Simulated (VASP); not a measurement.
# Ge2Te2Pt (an interface model) in VASP: single point with PBE+D4

Aim: the single point of Ge2Te2Pt (an interface model) with PBE+D4.

Everything below comes from runs of VASP 6.6.1. Logs are shortened: lines on timing, memory, paths and dates and some standing lists are left out, and cuts for length are marked.

## (1) The cell of the first run

The cell holds layers of an interface, 5 atoms: a = 3.992 Å, b = 3.992 Å, c = 21.660 Å, α = 90.00°, β = 90.00°, γ = 120.00°.

## (2) Single point, PBE+D4

INCAR

```
ALGO     = Normal         # electronic algorithm
DIPOL    = 0.5 0.5 0.501
EDIFF    = 1E-6           # SCF threshold, eV
ENCUT    = 410            # plane-wave cutoff, eV
GGA      = PE             # functional
GGA_COMPAT= False        
IDIPOL   = 3            
ISIF     = 2              # what is computed and relaxed
ISMEAR   = 0              # smearing method
IVDW     = 13             # dispersion correction
LASPH    = True           # aspherical terms in the spheres
LCHARG   = False          # write CHGCAR
LDIPOL   = True         
LREAL    = False          # projectors in reciprocal space
LWAVE    = False          # write WAVECAR
NBANDS   = 33             # bands
NELM     = 120            # most SCF steps
NELMDL   = -8           
PREC     = Accurate       # precision mode
SIGMA    = 0.04           # smearing width, eV
```

KPOINTS

```
k-points
0
Gamma
  12 12 1
```

POSCAR

```
Ge2Te2Pt
1.0
    3.9924172082      0.0000000000      0.0000000000
   -1.9962086041      3.4575347248      0.0000000000
    0.0000000000      0.0000000000     21.6600000000
Te Pt Ge
2 1 2
Direct
    0.3333333333      0.6666666667      0.3530311566
    0.6666666667      0.3333333333      0.4820205034
    0.0000000000      0.0000000000      0.4177608856
    0.0000000000      0.0000000000      0.6104793794
    0.3333333333      0.6666666667      0.6440949633
```

Potentials or basis: VASP PAW PBE potentials, release 64 (Te, Pt, Ge_d).

Started as:

```sh
cat potpaw_PBE.64/Te/POTCAR potpaw_PBE.64/Pt/POTCAR potpaw_PBE.64/Ge_d/POTCAR > POTCAR
mpirun -np 1 vasp_std > vasp.out
```

OUTCAR:

```text
EDIFF = 1E-6
   ENCUT = 410
   GGA = PE
   ISIF = 2
   ISMEAR = 0
   IVDW = 13
   LASPH = True
   LREAL = False
   NELM = 120
   NELMDL = -8
   PREC = Accurate

 ion  position               nearest neighbor table
   1  0.333  0.667  0.353-   3 2.70   3 2.70   3 2.70   2 3.62   2 3.62   2 3.62
   2  0.667  0.333  0.482-   3 2.69   3 2.69   3 2.69   1 3.62   1 3.62   1 3.62
   3  0.000  0.000  0.418-   2 2.69   2 2.69   2 2.69   1 2.70   1 2.70   1 2.70
   4  0.000  0.000  0.610-   5 2.42   5 2.42   5 2.42
   5  0.333  0.667  0.644-   4 2.42   4 2.42   4 2.42

  LATTYP: Found a hexagonal cell.
 ALAT       =     3.9924172082
 C/A-ratio  =     5.4252847011

  Lattice vectors:

 A1 = (   3.9924172082,   0.0000000000,   0.0000000000)
 A2 = (  -1.9962086041,   3.4575347248,   0.0000000000)
 A3 = (   0.0000000000,   0.0000000000,  21.6600000000)

Analysis of symmetry for initial positions (statically):
=====================================================================
 Subroutine PRICEL returns:
 Original cell was already a primitive cell.

 Routine SETGRP: Setting up the symmetry group for a
 hexagonal supercell.

 Subroutine GETGRP returns: Found  6 space group operations
 (whereof  6 operations were pure point group operations)
 out of a pool of 24 trial point group operations.

The static configuration has the point symmetry C_3v.

Analysis of symmetry for dynamics (positions and initial velocities):
=====================================================================
 Subroutine PRICEL returns:
 Original cell was already a primitive cell.

 Routine SETGRP: Setting up the symmetry group for a
 hexagonal supercell.

 Subroutine GETGRP returns: Found  6 space group operations
 (whereof  6 operations were pure point group operations)
 out of a pool of 24 trial point group operations.

The dynamic configuration has the point symmetry C_3v.

 Subroutine INISYM returns: Found  6 space group operations
 (whereof  6 operations are pure point group operations),
 and found     1 'primitive' translations

----------------------------------------------------------------------------------------

                                     Primitive cell

  volume of cell :     298.9929

  direct lattice vectors                    reciprocal lattice vectors
     3.992417208  0.000000000  0.000000000     0.250474825  0.144611707  0.000000000
    -1.996208604  3.457534725  0.000000000     0.000000000  0.289223415  0.000000000
     0.000000000  0.000000000 21.660000000     0.000000000  0.000000000  0.046168052

  length of vectors
     3.992417208  3.992417208 21.660000000     0.289223415  0.289223415  0.046168052

  position of ions in fractional coordinates (direct lattice)
     0.333333333  0.666666667  0.353031157
     0.666666667  0.333333333  0.482020503
     0.000000000  0.000000000  0.417760886
     0.000000000  0.000000000  0.610479379
     0.333333333  0.666666667  0.644094963

  ion indices of the primitive-cell ions
   primitive index   ion index
                 1           1
                 2           2
                 3           3
                 4           4
                 5           5

----------------------------------------------------------------------------------------

 KPOINTS: k-points

Automatic generation of k-mesh.
 Grid dimensions read from file:
 generate k-points for:   12   12    1

 Generating k-lattice:

  Cartesian coordinates                     Fractional coordinates (reciprocal lattice)
     0.020872902  0.012050976  0.000000000     0.083333333  0.000000000  0.000000000
     0.000000000  0.024101951  0.000000000     0.000000000  0.083333333  0.000000000
     0.000000000  0.000000000  0.046168052     0.000000000  0.000000000  1.000000000

  Length of vectors
     0.024101951  0.024101951  0.046168052

  Shift w.r.t. Gamma in fractional coordinates (k-lattice)
     0.000000000  0.000000000  0.000000000

 Subroutine IBZKPT returns following result:
 ===========================================

 Found     19 irreducible k-points:

 Following reciprocal coordinates:
            Coordinates               Weight
  0.000000  0.000000  0.000000      1.000000
  0.083333 -0.000000  0.000000      6.000000
  0.166667  0.000000  0.000000      6.000000
  0.250000  0.000000  0.000000      6.000000
  0.333333  0.000000  0.000000      6.000000
  0.416667 -0.000000  0.000000      6.000000
[... 11 lines left out ...]
  0.333333  0.250000  0.000000     12.000000
  0.333333  0.333333  0.000000      2.000000
   k-points           NKPTS =     19   k-points in BZ     NKDIM =     19   number of bands    NBANDS=     33
   number of dos      NEDOS =    301   number of ions     NIONS =      5
   total plane-waves  NPLWV = 112896
   dimension x,y,z NGX =    28 NGY =   28 NGZ =  144
   dimension x,y,z NGXF=    56 NGYF=   56 NGZF=  288
   ions per type =               2   1   2
   NGX,Y,Z   is equivalent  to a cutoff of  11.66, 11.66, 11.05 a.u.
   NGXF,Y,Z  is equivalent  to a cutoff of  23.32, 23.32, 22.10 a.u.
 SYSTEM =  unknown system
   PREC   = accura    normal or accurate (medium, high low for compatibility)
   ISTART =      0    job   : 0-new  1-cont  2-samecut
   ICHARG =      2    charge: 1-file 2-atom 10-const
   ISPIN  =      1    spin polarized calculation?
   LNONCOLLINEAR =      F non collinear calculations
   LSORBIT =      F    spin-orbit coupling
   LASPH  =      T    aspherical Exc in radial PAW
   ENCUT  =  410.0 eV  30.13 Ry    5.49 a.u.   6.59  6.59 35.76*2*pi/ulx,y,z
   NELM   =    120;   NELMIN=  2; NELMDL= -8     # of ELM steps
   EDIFF  = 0.1E-05   stopping-criterion for ELM
   LREAL  =      F    real-space projection
   EDIFFG = 0.1E-04   stopping-criterion for IOM
   NSW    =      0    number of steps for IOM
   IBRION =     -1    ionic relax: 0-MD 1-quasi-New 2-CG
   NFREE  =      0    steps in history (QN), initial steepest desc. (CG)
   ISIF   =      2    stress and relaxation
   ISYM   =      2    0-nonsym 1-usesym 2-fastsym
   POTIM  = 0.5000    time-step for ionic-motion
   TEBEG  =    0.0;   TEEND  =   0.0 temperature during run
   PSTRESS=    0.0 pullay stress
   NELECT =      50.0000    total number of electrons
   NUPDOWN=      -1.0000    fix difference up-down
   EMIN   =  10.00;   EMAX   =-10.00  energy-range for DOS
   EFERMI =   0.00;   METHOD = LEGACY
   ISMEAR =     0;   SIGMA  =   0.04  broadening in eV -4-tet -1-fermi 0-gaus
   EFERMI_NEDOS =   21; number of points for ismear=-14 and -15
   IALGO  =     38    algorithm
   IMIX   =      4    mixing-type and parameters
     AMIX     =   0.40;   BMIX     =  1.00
     AMIX_MAG =   1.60;   BMIX_MAG =  1.00
  volume/ion in A,a.u.               =      59.80       403.54
  Fermi-wavevector in a.u.,A,eV,Ry     =   0.901940  1.704420 11.068293  0.813497
  Thomas-Fermi vector in A             =   2.025083
   LORBIT       =      0    0 simple, 1 ext, 2 COOP (PROOUT), +10 PAW based schemes
   GGA     = PE    functional components
   LHFCALC =     F    Hartree Fock is set to
   AEXX    =    0.0000 exact exchange contribution
   IVDW    =    13    specifies the selected vdW correction
   LEPSILON=     F    determine dielectric tensor
   LRPA    =     F    only Hartree local field effects (RPA)
 non-spin polarized calculation
 Gauss-broadening in eV      SIGMA  =   0.04
  energy-cutoff  :      410.00
  volume of cell :      298.99
 maximum number of plane-waves:      5711
 NGX is ok and might be reduce to    28
   NGX = 13   NGY = 13   NGZ = 71

 dipolmoment           0.000000      0.000000      0.001354 electrons x Angstroem

 number of electron      49.9999985 magnetization

 dipolmoment           0.000000      0.000000     -0.014014 electrons x Angstroem

 Free energy of the ion-electron system (eV)
  ---------------------------------------------------
  ext. energy  EPLUGINS =         0.00000000
  ---------------------------------------------------
  free energy    TOTEN  =       -21.55143465 eV

  energy without entropy =      -21.55100337  energy(sigma->0) =      -21.55121901

 E-fermi :  -0.0712     XC(G=0):  -4.8245

 val. band max:       -0.1180940270   @ k =   0.0833   0.0833   0.0000
 cond. band min:      -0.0418564045   @ k =   0.3333   0.3333   0.0000
 fundamental gap:      0.0762376226
 Fermi energy:        -0.0711684928

 k-point     1 :       0.0000    0.0000    0.0000
  band No.  band energies     occupation
      1     -24.5504      2.00000
      2     -24.5504      2.00000
      3     -24.4944      2.00000
      4     -24.4923      2.00000
      5     -24.4923      2.00000
      6     -24.4162      2.00000
[... 25 lines left out ...]
     32       3.9100      0.00000
     33       4.2754      0.00000

 k-point     2 :       0.0833   -0.0000    0.0000
  band No.  band energies     occupation
      1     -24.5536      2.00000
      2     -24.5524      2.00000
      3     -24.5039      2.00000
      4     -24.4887      2.00000
      5     -24.4799      2.00000
      6     -24.4124      2.00000
[... 25 lines left out ...]
     32       4.1782      0.00000
     33       4.4956      0.00000

 k-point     3 :       0.1667    0.0000    0.0000
  band No.  band energies     occupation
      1     -24.5599      2.00000
      2     -24.5566      2.00000
      3     -24.5129      2.00000
      4     -24.4802      2.00000
      5     -24.4666      2.00000
      6     -24.4012      2.00000
[... 25 lines left out ...]
     32       4.4499      0.00000
     33       4.8619      0.00000

 k-point     4 :       0.2500    0.0000    0.0000
  band No.  band energies     occupation
      1     -24.5644      2.00000
      2     -24.5603      2.00000
      3     -24.5219      2.00000
      4     -24.4708      2.00000
      5     -24.4577      2.00000
      6     -24.3837      2.00000
[... 493 lines left out ...]
     32       5.6258      0.00000
     33       5.6924      0.00000

 k-point    18 :       0.3333    0.2500    0.0000
  band No.  band energies     occupation
      1     -24.5812      2.00000
      2     -24.5561      2.00000
      3     -24.5462      2.00000
      4     -24.4544      2.00000
      5     -24.4102      2.00000
      6     -24.3709      2.00000
[... 25 lines left out ...]
     32       5.8853      0.00000
     33       6.5486      0.00000

 k-point    19 :       0.3333    0.3333    0.0000
  band No.  band energies     occupation
      1     -24.5836      2.00000
      2     -24.5554      2.00000
      3     -24.5475      2.00000
      4     -24.4523      2.00000
      5     -24.4000      2.00000
      6     -24.3760      2.00000
[... 25 lines left out ...]
     32       6.6044      0.00000
     33       6.6376      0.00000

------------------------ aborting loop because EDIFF is reached ----------------------------------------

 vacuum level on the upper side and lower side of the slab       (xc-potential included)        -0.297        -0.139

  DFT-D4 for vdW energy calculation

  Edisp (eV):   -1.97129

  FORCE on cell =-STRESS in cart. coord.  units (eV):
  Direction    XX          YY          ZZ          XY          YZ          ZX
  --------------------------------------------------------------------------------------
  -------------------------------------------------------------------------------------
  Total      -0.11693    -0.11693    -0.19694     0.00000    -0.00000     0.00000
  in kB      -0.62660    -0.62660    -1.05532     0.00000    -0.00000     0.00000
  external pressure =       -0.77 kB  Pullay stress =        0.00 kB

 VOLUME and BASIS-vectors are now :
 -----------------------------------------------------------------------------
  energy-cutoff  :      410.00
  volume of cell :      298.99
      direct lattice vectors                 reciprocal lattice vectors
     3.992417208  0.000000000  0.000000000     0.250474825  0.144611707  0.000000000
    -1.996208604  3.457534725  0.000000000     0.000000000  0.289223415  0.000000000
     0.000000000  0.000000000 21.660000000     0.000000000  0.000000000  0.046168052

 POSITION                                       TOTAL-FORCE (eV/Angst)
 -----------------------------------------------------------------------------------
     -0.00000      2.30502      7.64665         0.000000     -0.000000      0.025290
      1.99621      1.15251     10.44056         0.000000     -0.000000     -0.019277
      0.00000      0.00000      9.04870         0.000000     -0.000000     -0.007287
      0.00000      0.00000     13.22298         0.000000     -0.000000      0.000201
     -0.00000      2.30502     13.95110        -0.000000      0.000000      0.001074
 -----------------------------------------------------------------------------------
    total drift:                               -0.000006      0.000003      0.000877

  FREE ENERGIE OF THE ION-ELECTRON SYSTEM (eV)
  ---------------------------------------------------
  free  energy   TOTEN  =       -23.5227233730 eV

  energy  without entropy=      -23.5222920941  energy(sigma->0) =      -23.52250773

 vacuum level on the upper side and lower side of the slab         4.329         4.487
```

It took 5.8 min on 1 thread of Intel Xeon 8481C, shared host; peak memory 0.41 GiB.

Results:

- Free energy: -23.5227 eV
- Largest force: 0.025 eV/Å
- Band gap on the k mesh: 0.08 eV (least direct gap 0.35 eV)
- Dispersion energy per atom: -0.394 eV

Forces in eV/Å, atoms in the order of the input:
```
Te   0.000  0.000  0.025
Te   0.000  0.000 -0.019
Pt   0.000  0.000 -0.007
Ge   0.000  0.000  0.000
Ge   0.000  0.000  0.001
```

Caveat: spin-orbit coupling is left out, which moves the levels of the heavy elements.
